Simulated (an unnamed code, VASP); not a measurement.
One calculation of W2AuN3, two programs

```
CELL_PARAMETERS angstrom
2.90253 0.00000 0.00000
-1.45127 2.51367 0.00000
0.00000 0.00000 9.84581
ATOMIC_POSITIONS crystal
W 0.33333 0.66667 0.93320
W 0.33333 0.66667 0.22759
Au 0.00000 0.00000 0.59152
N 0.66667 0.33333 0.34777
N 0.66667 0.33333 0.08699
N 0.00000 0.00000 0.81292
```

Alike in both runs: functional PBE; k mesh 12 × 12 × 4; occupations gaussian, width 0.1 eV; no spin polarisation.

The unnamed code relaxed the structure, and its values are those at the end. VASP's run is a single point on that final structure, the one shown.

|  | VASP | unnamed code |
| --- | --- | --- |
| version | VASP 6.6.1 | unnamed code |
| potentials or method | VASP PAW PBE potentials, release 64 (W_sv, Au, N) | scalar-relativistic, plane waves, PAW |
| plane-wave cutoff (eV) | 520 | 420 |
| valence electrons in the cell | 54 | 62 |

The unnamed code gave:

```
gap on the k mesh at the Fermi level (eV) : none
pressure (GPa)                            : 0.0
rms of the force components (eV/Å)        : 0.000
```

Task: Which values does VASP return?

Result: gap on the k mesh at the Fermi level (eV): none; pressure (GPa): 1.0; rms of the force components (eV/Å): 0.041.

A gap of «none» marks a metal or a gap that the smearing closes. VASP's potentials hold 54 valence electrons a cell and the unnamed code's 62, so a difference there can come from the potentials and not from the codes.

Neither program's run includes spin-orbit coupling.

How long it took:

|  | unnamed code | VASP |
| --- | --- | --- |
| wall time | 40 s | not given |
| run on | 3 threads | 1 core |
| processor | Arm Neoverse V1 | AMD EPYC 9R45 (Zen 5) |
| launch command | `dft run input.yaml --threads 3 --pin off --max-ram 7680MiB --backend cpu --events-out ev --progress --plain --runs-dir out` | `mpirun -np 1 vasp_std > vasp.out` |

Each time is that of a single run on a shared host, so it is rough. The unnamed code's time covers its whole relaxation, of 6 steps. The unnamed code was a development build. These times show the scale of the cost.
